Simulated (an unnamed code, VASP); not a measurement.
Ca2SiN2: VASP beside the unnamed code

```xyz
5
Lattice="4.7807 0.0000 0.0000 0.0000 4.7807 0.0000 0.0000 0.0000 5.1257" Properties=species:S:1:pos:R:3 pbc="T T T"
Ca    0.0000    2.3904    0.0000
Ca    2.3904    0.0000    0.0000
Si    2.3904    2.3904    2.5628
N     2.3904    2.3904    4.4322
N     2.3904    2.3904    0.6935
```

Alike in both runs: functional PBE; k mesh 8 × 8 × 8; occupations gaussian, width 0.1 eV; no spin polarisation.

The unnamed code relaxed the structure, and its values are those at the end. VASP's run is a single point on that final structure, the one shown.

|  | VASP | unnamed code |
| --- | --- | --- |
| version | VASP 6.6.1 | unnamed code |
| potentials or method | VASP PAW PBE potentials, release 64 (Ca_sv, Si, N) | scalar-relativistic, plane waves, PAW |
| plane-wave cutoff (eV) | 600 | 420 |
| valence electrons in the cell | 34 | 34 |

```csv
,VASP,unnamed code,unnamed code less VASP
gap on the k mesh at the Fermi level (eV),none,none,-
pressure (GPa),0.2,0.0,-0.14
rms of the force components (eV/Å),0.039,0.001,-0.0375
```

A gap of «none» marks a metal or a gap that the smearing closes.

Time and hardware:

|  | VASP | unnamed code |
| --- | --- | --- |
| wall time | not given | 132 s |
| run on | 1 core | 1 thread |
| processor | AMD EPYC 9R45 (Zen 5) | Intel Xeon at 2.5 GHz (Skylake/Cascade Lake) |
| launch command | `mpirun -np 1 vasp_std > vasp.out` | `dft run input.yaml --threads 1 --pin off --max-ram 2560MiB --backend cpu --events-out ev --progress --plain --runs-dir out` |

Each time is that of a single run on a shared host, so it is rough. The unnamed code's time covers its whole relaxation, of 4 steps. The unnamed code was a development build.
